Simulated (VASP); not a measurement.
# MgSe (F-43m) in VASP: a series of runs

The runs below take MgSe through single point, with PBE, HSE06.

Everything below comes from runs of VASP 6.6.1. Logs are shortened: lines on timing, memory, paths and dates and some standing lists are left out, and cuts for length are marked.

### 1 The cell of the first run

It takes space group F-43m (No. 216, cubic). The conventional cell has a = 5.947 Å, b = 5.947 Å, c = 5.947 Å, α = 90.00°, β = 90.00°, γ = 90.00°. Mg (site symmetry -43m) has 4 Se at 2.58 Å within 3.4 Å. Within 3.4 Å of Se (site symmetry -43m) lie 4 Mg at 2.58 Å.

### 2 Single point, PBE, non-collinear spin, zero start, spin-orbit coupling

INCAR

```
SYSTEM = MgSe
PREC = Accurate
ENCUT = 600
EDIFF = 1E-6
ISMEAR = 0
SIGMA = 0.01
LREAL = .False.
LASPH = .True.
NELM = 200
ALGO = Normal
ISIF = 2
LWAVE = .False.
LCHARG = .False.
MAGMOM = 0 0 0 0 0 0
LORBIT = 11
LSORBIT = .True.
GGA_COMPAT = .False.
LORBMOM = .True.
GGA = PE
NBANDS = 20
```

KPOINTS

```
Automatic mesh
0
Gamma
  4 4 4
  0 0 0
```

POSCAR

```
MgSe
1.0
    0.0000000000      2.9735414851      2.9735414851
    2.9735414851      0.0000000000      2.9735414851
    2.9735414851      2.9735414851      0.0000000000
Mg Se
1 1
Direct
    0.0000000000      0.0000000000      0.0000000000
    0.2500000000      0.2500000000      0.2500000000
```

Potentials or basis: VASP PAW PBE potentials, release 64 (Mg, Se).

On the command line:

```bash
cat potpaw_PBE.64/Mg/POTCAR potpaw_PBE.64/Se/POTCAR > POTCAR
mpirun -np 1 vasp_ncl > vasp.out
```

OUTCAR:

```text
SYSTEM = MgSe
   PREC = Accurate
   ENCUT = 600
   EDIFF = 1E-6
   ISMEAR = 0
   LREAL = .False.
   LASPH = .True.
   NELM = 200
   ISIF = 2
   LORBIT = 11
   LSORBIT = .True.
   GGA = PE

 ion  position               nearest neighbor table
   1  0.000  0.000  0.000-   2 2.58   2 2.58   2 2.58   2 2.58
   2  0.250  0.250  0.250-   1 2.58   1 2.58   1 2.58   1 2.58

  LATTYP: Found a face centered cubic cell.
 ALAT       =     5.9470829702

  Lattice vectors:

 A1 = (   0.0000000000,   2.9735414851,   2.9735414851)
 A2 = (   2.9735414851,   0.0000000000,   2.9735414851)
 A3 = (   2.9735414851,   2.9735414851,   0.0000000000)

Analysis of symmetry for initial positions (statically):
=====================================================================
 Subroutine PRICEL returns:
 Original cell was already a primitive cell.

 Routine SETGRP: Setting up the symmetry group for a
 face centered cubic supercell.

 Subroutine GETGRP returns: Found 24 space group operations
 (whereof 24 operations were pure point group operations)
 out of a pool of 48 trial point group operations.

The static configuration has the point symmetry T_d .

Analysis of symmetry for dynamics (positions and initial velocities):
=====================================================================
 Subroutine PRICEL returns:
 Original cell was already a primitive cell.

 Routine SETGRP: Setting up the symmetry group for a
 face centered cubic supercell.

 Subroutine GETGRP returns: Found 24 space group operations
 (whereof 24 operations were pure point group operations)
 out of a pool of 48 trial point group operations.

The dynamic configuration has the point symmetry T_d .

Analysis of structural, dynamic, and magnetic symmetry:
=====================================================================
 Subroutine PRICEL returns:
 Original cell was already a primitive cell.

 Routine SETGRP: Setting up the symmetry group for a
 face centered cubic supercell.

 Subroutine GETGRP returns: Found 24 space group operations
 (whereof 24 operations were pure point group operations)
 out of a pool of 48 trial point group operations.

The overall configuration has the point symmetry T_d .

 Subroutine INISYM returns: Found 24 space group operations
 (whereof 24 operations are pure point group operations),
 and found     1 'primitive' translations

----------------------------------------------------------------------------------------

                                     Primitive cell

  volume of cell :      52.5838

  direct lattice vectors                    reciprocal lattice vectors
     0.000000000  2.973541485  2.973541485    -0.168149663  0.168149663  0.168149663
     2.973541485  0.000000000  2.973541485     0.168149663 -0.168149663  0.168149663
     2.973541485  2.973541485  0.000000000     0.168149663  0.168149663 -0.168149663

  length of vectors
     4.205222697  4.205222697  4.205222697     0.291243760  0.291243760  0.291243760

  position of ions in fractional coordinates (direct lattice)
     0.000000000  0.000000000  0.000000000
     0.250000000  0.250000000  0.250000000

  ion indices of the primitive-cell ions
   primitive index   ion index
                 1           1
                 2           2

----------------------------------------------------------------------------------------

 KPOINTS: Automatic mesh

Automatic generation of k-mesh.
 Grid dimensions read from file:
 generate k-points for:    4    4    4

 Generating k-lattice:

  Cartesian coordinates                     Fractional coordinates (reciprocal lattice)
    -0.042037416  0.042037416  0.042037416     0.250000000  0.000000000  0.000000000
     0.042037416 -0.042037416  0.042037416     0.000000000  0.250000000  0.000000000
     0.042037416  0.042037416 -0.042037416     0.000000000  0.000000000  0.250000000

  Length of vectors
[... 83 lines left out ...]

 number of electron       8.0000000 magnetization       0.0000000     -0.0000000      0.0000000

 Free energy of the ion-electron system (eV)
  ---------------------------------------------------
  ext. energy  EPLUGINS =         0.00000000
  ---------------------------------------------------
  free energy    TOTEN  =        -7.51189865 eV

  energy without entropy =       -7.51189865  energy(sigma->0) =       -7.51189865

 E-fermi :   0.8610     XC(G=0):  -8.1753

 val. band max:        0.8086597529   @ k =   0.0000   0.0000   0.0000
 cond. band min:       3.3174694073   @ k =   0.0000   0.0000   0.0000
 fundamental gap:      2.5088096544
 Fermi energy:         0.8609521932

 k-point     1 :       0.0000    0.0000    0.0000
  band No.  band energies     occupation
      1     -10.9132      1.00000
      2     -10.9132      1.00000
      3       0.4286      1.00000
      4       0.4286      1.00000
      5       0.8087      1.00000
      6       0.8087      1.00000
[... 219 lines left out ...]
     19      13.4579      0.00000
     20      13.5664      0.00000

------------------------ aborting loop because EDIFF is reached ----------------------------------------

  FORCE on cell =-STRESS in cart. coord.  units (eV):
  Direction    XX          YY          ZZ          XY          YZ          ZX
  --------------------------------------------------------------------------------------
  -------------------------------------------------------------------------------------
  Total        0.3985849      0.3985849      0.3985849      0.0000000      0.0000000      0.0000000
  in kB       12.1444941     12.1444941     12.1444941      0.0000000      0.0000000      0.0000000
  external PRESSURE =      12.1444941 kB  Pullay stress =       0.0000000 kB

 VOLUME and BASIS-vectors are now :
 -----------------------------------------------------------------------------
  energy-cutoff  :      600.00
  volume of cell :       52.58
      direct lattice vectors                 reciprocal lattice vectors
     0.000000000  2.973541485  2.973541485    -0.168149663  0.168149663  0.168149663
     2.973541485  0.000000000  2.973541485     0.168149663 -0.168149663  0.168149663
     2.973541485  2.973541485  0.000000000     0.168149663  0.168149663 -0.168149663

 POSITION                                       TOTAL-FORCE (eV/Angst)
 -----------------------------------------------------------------------------------
      0.00000      0.00000      0.00000         0.000000      0.000000      0.000000
      1.48677      1.48677      1.48677        -0.000000     -0.000000     -0.000000
 -----------------------------------------------------------------------------------
    total drift:                                0.000000      0.000000      0.000000

  FREE ENERGIE OF THE ION-ELECTRON SYSTEM (eV)
  ---------------------------------------------------
  free  energy   TOTEN  =        -7.5118986501 eV

  energy  without entropy=       -7.5118986501  energy(sigma->0) =       -7.51189865

 orbital moment (x)

 # of ion     p       d       tot
 ----------------------------------------
  1         0.000  -0.000   0.000
  2         0.000  -0.000  -0.000
 ----------------------------------------
            0.000  -0.000   0.000

 orbital moment (y)

 # of ion     p       d       tot
 ----------------------------------------
  1         0.000   0.000   0.000
  2        -0.000  -0.000  -0.000
 ----------------------------------------
           -0.000   0.000  -0.000

 orbital moment (z)

 # of ion     p       d       tot
 ----------------------------------------
  1         0.000  -0.000   0.000
  2         0.000  -0.000  -0.000
 ----------------------------------------
            0.000  -0.000   0.000

 Spin-Orbit-Coupling matrix elements

 Ion:    1  E_soc:     -0.0000976
 l=   1
     0.0000000    -0.0000162    -0.0000162
    -0.0000162     0.0000000    -0.0000162
    -0.0000162    -0.0000162     0.0000000
 l=   2
     0.0000000    -0.0000000     0.0000000    -0.0000000    -0.0000000
    -0.0000000     0.0000000    -0.0000000    -0.0000000    -0.0000000
     0.0000000    -0.0000000     0.0000000    -0.0000000     0.0000000
    -0.0000000    -0.0000000    -0.0000000     0.0000000    -0.0000000
    -0.0000000    -0.0000000     0.0000000    -0.0000000     0.0000000
 l=   3
     0.0000000     0.0000000     0.0000000     0.0000000     0.0000000     0.0000000     0.0000000
     0.0000000     0.0000000     0.0000000     0.0000000     0.0000000     0.0000000     0.0000000
     0.0000000     0.0000000     0.0000000     0.0000000     0.0000000     0.0000000     0.0000000
     0.0000000     0.0000000     0.0000000     0.0000000     0.0000000     0.0000000     0.0000000
     0.0000000     0.0000000     0.0000000     0.0000000     0.0000000     0.0000000     0.0000000
     0.0000000     0.0000000     0.0000000     0.0000000     0.0000000     0.0000000     0.0000000
     0.0000000     0.0000000     0.0000000     0.0000000     0.0000000     0.0000000     0.0000000

 Ion:    2  E_soc:     -0.0351256
 l=   1
     0.0000000    -0.0058515    -0.0058515
    -0.0058515     0.0000000    -0.0058515
    -0.0058515    -0.0058515     0.0000000
 l=   2
     0.0000000    -0.0000014     0.0000000    -0.0000014    -0.0000014
    -0.0000014     0.0000000    -0.0000010    -0.0000014    -0.0000003
     0.0000000    -0.0000010     0.0000000    -0.0000010     0.0000000
    -0.0000014    -0.0000014    -0.0000010     0.0000000    -0.0000003
    -0.0000014    -0.0000003     0.0000000    -0.0000003     0.0000000
 l=   3
     0.0000000     0.0000000     0.0000000     0.0000000     0.0000000     0.0000000     0.0000000
     0.0000000     0.0000000     0.0000000     0.0000000     0.0000000     0.0000000     0.0000000
     0.0000000     0.0000000     0.0000000     0.0000000     0.0000000     0.0000000     0.0000000
     0.0000000     0.0000000     0.0000000     0.0000000     0.0000000     0.0000000     0.0000000
     0.0000000     0.0000000     0.0000000     0.0000000     0.0000000     0.0000000     0.0000000
     0.0000000     0.0000000     0.0000000     0.0000000     0.0000000     0.0000000     0.0000000
     0.0000000     0.0000000     0.0000000     0.0000000     0.0000000     0.0000000     0.0000000

 total charge

# of ion       s       p       d       tot
------------------------------------------
    1        0.167   0.137   0.032   0.337
    2        1.426   2.516   0.008   3.950
--------------------------------------------------
tot          1.593   2.653   0.040   4.286

 magnetization (x)

# of ion       s       p       d       tot
------------------------------------------
    1       -0.000   0.000   0.000  -0.000
    2       -0.000   0.000   0.000   0.000
--------------------------------------------------
tot         -0.000   0.000   0.000  -0.000

 magnetization (y)

# of ion       s       p       d       tot
------------------------------------------
    1        0.000  -0.000   0.000  -0.000
    2        0.000   0.000   0.000   0.000
--------------------------------------------------
tot          0.000  -0.000   0.000  -0.000

 magnetization (z)

# of ion       s       p       d       tot
------------------------------------------
    1        0.000   0.000   0.000   0.000
    2       -0.000  -0.000   0.000  -0.000
--------------------------------------------------
tot          0.000   0.000   0.000   0.000
```

Run time: 26 s. Hardware: 1 thread of Intel Xeon 6975P-C (Granite Rapids), shared host; peak memory 0.38 GiB.

What came out:

- Free energy: -7.5119 eV
- Pressure: 1.2 GPa
- Net moment: 0.00 μB per cell
- Valence electrons inside the program's atomic spheres: Mg 0.34; Se 3.95

Moments on the atoms (μB; x, y, z):
```
Mg  0.00 0.00 0.00
Se  0.00 0.00 0.00
```

Caveat: the k points lie up to 0.46 Å⁻¹ apart.

### 3 Single point, HSE06

POSCAR is that of step 2.

INCAR.step1

```
ALGO = Normal ; EDIFF = 1E-5
ENCUT = 520 ; GGA = PE
GGA_COMPAT = F ; ISIF = 2
ISMEAR = 0 ; LASPH = T
LCHARG = F ; LREAL = F
LWAVE = T ; NBANDS = 11
NELM = 120 ; PREC = Accurate
SIGMA = 0.01
```

INCAR.step2

```
ALGO = Normal ; EDIFF = 1E-6
ENCUT = 520 ; GGA = PE
GGA_COMPAT = F ; HFSCREEN = 0.2079
ISIF = 2 ; ISMEAR = 0
ISTART = 1 ; LASPH = T
LCHARG = F ; LHFCALC = T
LREAL = F ; LWAVE = F
NBANDS = 11 ; NELM = 120
PREC = Accurate ; PRECFOCK = Normal
SIGMA = 0.01
```

KPOINTS

```
k-points
0
Gamma
  4 4 4
```

Potentials or basis: VASP PAW PBE potentials, release 64 (Mg, Se).

On the command line:

```bash
cat potpaw_PBE.64/Mg/POTCAR potpaw_PBE.64/Se/POTCAR > POTCAR
cp INCAR.step1 INCAR
mpirun -np 1 vasp_std > vasp.out
cp INCAR.step2 INCAR
mpirun -np 1 vasp_std > vasp.out
```

Wall time 60 s (1 thread of Intel Xeon 6975P-C (Granite Rapids), shared host); peak memory 0.28 GiB.

The run converged. Its results:

```
Free energy            : -8.7754 eV
Pressure               : 0.0 GPa
Band gap on the k mesh : 3.61 eV
```

Levels at points of the mesh, in eV from the valence-band top:
```tsv
k point	band 1	band 2	band 3	band 4	band 5	band 6	band 7	band 8	band 9
(0.00, 0.00, 0.00)	-12.67	0.00	0.00	0.00	3.61	8.22	8.22	8.22	11.50
(0.50, 0.00, 0.00)	-12.04	-3.46	-0.40	-0.40	5.23	8.00	8.00	9.29	12.83
(0.50, 0.50, 0.00)	-11.84	-3.17	-1.20	-1.20	4.32	5.87	12.05	12.61	12.61
```

Caveat: the k points lie up to 0.46 Å⁻¹ apart; the PAW data sets were made with another functional, which shifts forces and pressure a little.
